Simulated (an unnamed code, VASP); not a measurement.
FeO: VASP beside the unnamed code

File INCAR:

```
PREC = Accurate ; ENCUT = 700
EDIFF = 1E-6 ; ISMEAR = -1
SIGMA = 0.05 ; LREAL = False
LASPH = True ; NELM = 200
ALGO = Normal ; ISIF = 2
LWAVE = False ; LCHARG = True
ISPIN = 2 ; MAGMOM = 4.5 0
LORBIT = 11 ; NUPDOWN = 4.5
LMAXMIX = 4 ; GGA = PE
LELF = True ; LVHAR = True
NBANDS = 22 ; GGA_COMPAT = False
```

The input KPOINTS:

```
regular mesh
0
Gamma
  9 9 9
```

File POSCAR:

```
FeO
1.0
    1.5176821100      0.8762341800      2.5157945800
   -1.5176821100      0.8762341800      2.5157945800
    0.0000000000     -1.7524683500      2.5157945800
Fe O
1 1
Direct
    0.0000000000      0.0000000000      0.0000000000
    0.5000000000      0.5000000000      0.5000000000
```

File input.yaml:

```yaml
crystal:
  lattice:
    - [1.51768211, 0.87623418, 2.51579458]
    - [-1.51768211, 0.87623418, 2.51579458]
    - [0.0, -1.75246835, 2.51579458]
  atoms:
    - { symbol: Fe, position: [0.0, 0.0, 0.0], spin: 4.5 }
    - { symbol: O, position: [0.5, 0.5, 0.5] }
hamiltonian:
  xc: pbe
  pseudopotentials: { kind: paw }
magnetization:
  spin_polarized: true
  initial_magnetization: 4.5
  spin_locking: { lock_magnetization: hard }
kpoints:
  mp_grid: { grid: [9, 9, 9] }
scf:
  occupations: { method: fermi_dirac, width: 0.05 }
  lower_state_search: "off"
output:
  forces: true
  stress: true
  eigenvalues: true
```

Alike in both runs: task single point; functional PBE; k mesh 9 × 9 × 9; occupations fermi-dirac, width 0.05 eV; collinear spin; fixed moment 4.5 μB.

```csv
,VASP,unnamed code
version,VASP 6.6.1,unnamed code
potentials or method,"VASP PAW PBE potentials, release 64 (Fe_sv, O)",unnamed-code PAW
plane-wave cutoff (eV),700,420
valence electrons in the cell,22,22
```

|  | VASP | unnamed code | unnamed code less VASP |
| --- | --- | --- | --- |
| pressure (GPa) | 9.7 | 10.8 | +1.18 |
| traceless stress, the component that is largest in VASP (GPa) | -0.75 | -0.76 | -0.004 |
| net moment per atom (μB) | 2.25 | 2.25 | 0.000 |
| size of the moment on the site where the two differ most (μB) | 0.44 | 0.47 | +0.035 |

Site moments also hang on the region over which each program counts them.

Cost of the runs:

|  | VASP | unnamed code |
| --- | --- | --- |
| wall time | not given | 2 s |
| run on | 1 core | 2 threads |
| processor | Intel Xeon Platinum 8259CL (Skylake/Cascade Lake) | Arm Neoverse V2 |
| launch command | `mpirun -np 1 vasp_std > vasp.out` | `dft run input.yaml --threads 2 --pin off --max-ram 5632MiB --backend cpu --events-out ev --progress --plain --runs-dir out` |

Each run was timed once on a shared host, so it is rough. A time includes anything else that the run computed. The unnamed code was a development build.
